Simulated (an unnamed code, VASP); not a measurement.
Two plane-wave programs on B3As5

The input INCAR:

```
ALGO = Fast
EDIFF = 1E-6
EDIFFG = -0.025
ENCUT = 600
GGA = PE
IBRION = 2
ISIF = 3
ISMEAR = 0
LASPH = True
LCHARG = False
LREAL = False
LWAVE = False
NELM = 80
NSW = 80
PREC = Accurate
SIGMA = 0.2
```

Contents of KPOINTS:

```
k-points
0
Gamma
  6 6 2
```

POSCAR

```
B3As5
1.0
    3.4429921327      0.0325703220     -0.0040279298
   -1.6932893401      3.0474370170     -0.0363573046
   -0.0144379737     -0.1588180599     12.3398996345
B As
3 5
Direct
    0.9905071565      0.9965296560      0.4647164698
    0.3145731195      0.6620441140      0.0399909734
    0.6973422127      0.3025264115      0.2684976052
    0.7239357610      0.3512065863      0.4270473271
    0.9740830387      0.9879847500      0.9693657785
    0.3200082207      0.6918031646      0.2010068156
    0.9618396516      0.9781432304      0.6433740184
    0.3510441726      0.6964287540      0.7675010122
```

Input for the unnamed code:

```yaml
crystal:
  lattice:
    - [3.4429921327, 0.032570322, -0.0040279298]
    - [-1.6932893401, 3.047437017, -0.0363573046]
    - [-0.0144379737, -0.1588180599, 12.3398996345]
  atoms:
    - { symbol: B, position: [0.9905071565, 0.996529656, 0.4647164698] }
    - { symbol: B, position: [0.3145731195, 0.662044114, 0.0399909734] }
    - { symbol: B, position: [0.6973422127, 0.3025264115, 0.2684976052] }
    - { symbol: As, position: [0.723935761, 0.3512065863, 0.4270473271] }
    - { symbol: As, position: [0.9740830387, 0.98798475, 0.9693657785] }
    - { symbol: As, position: [0.3200082207, 0.6918031646, 0.2010068156] }
    - { symbol: As, position: [0.9618396516, 0.9781432304, 0.6433740184] }
    - { symbol: As, position: [0.3510441726, 0.696428754, 0.7675010122] }
basis:
  ecutwfc: 420
kpoints:
  mp_grid: { grid: [6, 6, 2] }
hamiltonian:
  xc: pbe
scf:
  occupations: { method: gaussian, width: 0.2 }
  lower_state_search: "off"
output:
  forces: true
  stress: true
  eigenvalues: true
relax:
  adjacent_minimum: "off"
  f_tol: 0.025
  max_steps: 60
  cell: { stress_tol: 0.25 }
```

Change from the starting cell: cell x1, atoms moved at random (sigma 0.1 Å) and cell strained at random (1.5 %), then relaxed without symmetry.

Alike in both runs: task relaxation of cell and atoms; functional PBE; k mesh 6 × 6 × 2; occupations gaussian, width 0.2 eV; no spin polarisation.

|  | VASP | unnamed code |
| --- | --- | --- |
| version | VASP 6.6.1 | unnamed code |
| potentials or method | VASP PAW PBE potentials, release 64 (B, As) | scalar-relativistic, plane waves, PAW |
| plane-wave cutoff (eV) | 600 | 420 |
| valence electrons in the cell | 34 | 84 |

```csv
,VASP,unnamed code,unnamed code less VASP
"gap on the k mesh at the Fermi level, each at its own relaxed structure (eV)",none,none,-
relaxed volume (Å³/atom),16.07,16.02,-0.052
relaxed length of the cell vector where the two differ most in proportion (Å),3.463,3.459,-0.0046
```

A gap of «none» marks a metal or a gap that the smearing closes. VASP's potentials hold 34 valence electrons a cell and the unnamed code's 84, so a difference there can come from the potentials and not from the codes.

How long it took:

- unnamed code: 86 s of wall time on 1 thread of an Intel Xeon 6975P-C (Granite Rapids), started by `dft run input.yaml --threads 1 --pin off --max-ram 2560MiB --backend cpu --events-out ev --progress --plain --runs-dir out`.

Each run was timed once on a shared host, so it is rough. The unnamed code's time covers its whole relaxation, of 6 steps. The unnamed code was a development build. These times show the scale of the cost.
